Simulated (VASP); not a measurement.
A run of VASP 6.6.1:

INCAR

```
PREC     = Accurate       # precision mode
ENCUT    = 500            # plane-wave cutoff, eV
EDIFF    = 1E-7           # SCF threshold, eV
ISMEAR   = 0              # smearing method
SIGMA    = 0.1            # smearing width, eV
LREAL    = F              # projectors in reciprocal space
LASPH    = T              # aspherical terms in the spheres
NELM     = 120            # most SCF steps
ALGO     = Normal         # electronic algorithm
ISIF     = 3              # what is computed and relaxed
LWAVE    = F              # write WAVECAR
LCHARG   = F              # write CHGCAR
GGA      = PE             # functional
IBRION   = 2              # ionic algorithm
NSW      = 100            # ionic steps
EDIFFG   = -0.01          # ionic threshold
GGA_COMPAT= F            
NELMIN   = 4
```

File KPOINTS:

```
Automatic mesh
0
Gamma
  8 8 8
```

Contents of POSCAR:

```
TaSi3
1.0
    4.9337314657      0.0000000000      0.0000000000
    0.0000000000      4.9337314657      0.0000000000
    0.0000000000      0.0000000000      4.9337314657
Ta Si
2 6
Direct
    0.5000000000      0.5000000000      0.5000000000
    0.0000000000      0.0000000000      0.0000000000
    0.5000000000      0.2500000000      0.0000000000
    0.5000000000      0.7500000000      0.0000000000
    0.2500000000      0.0000000000      0.5000000000
    0.7500000000      0.0000000000      0.5000000000
    0.0000000000      0.5000000000      0.2500000000
    0.0000000000      0.5000000000      0.7500000000
```

Potentials or basis: VASP PAW PBE potentials, release 64 (Ta_pv, Si).

Launch:

```console
$ cat potpaw_PBE.64/Ta_pv/POTCAR potpaw_PBE.64/Si/POTCAR > POTCAR
$ mpirun -np 1 vasp_std > vasp.out
```

Hardware: 1 thread of Intel Xeon 6975P-C, with other jobs on the host.

Q: How long does it take, and how much memory?

A: Run time: 82 s on 1 thread of Intel Xeon 6975P-C (shared host), peak memory 0.26 GiB. Counts: scf iterations 14, k points 35, ion steps 1.
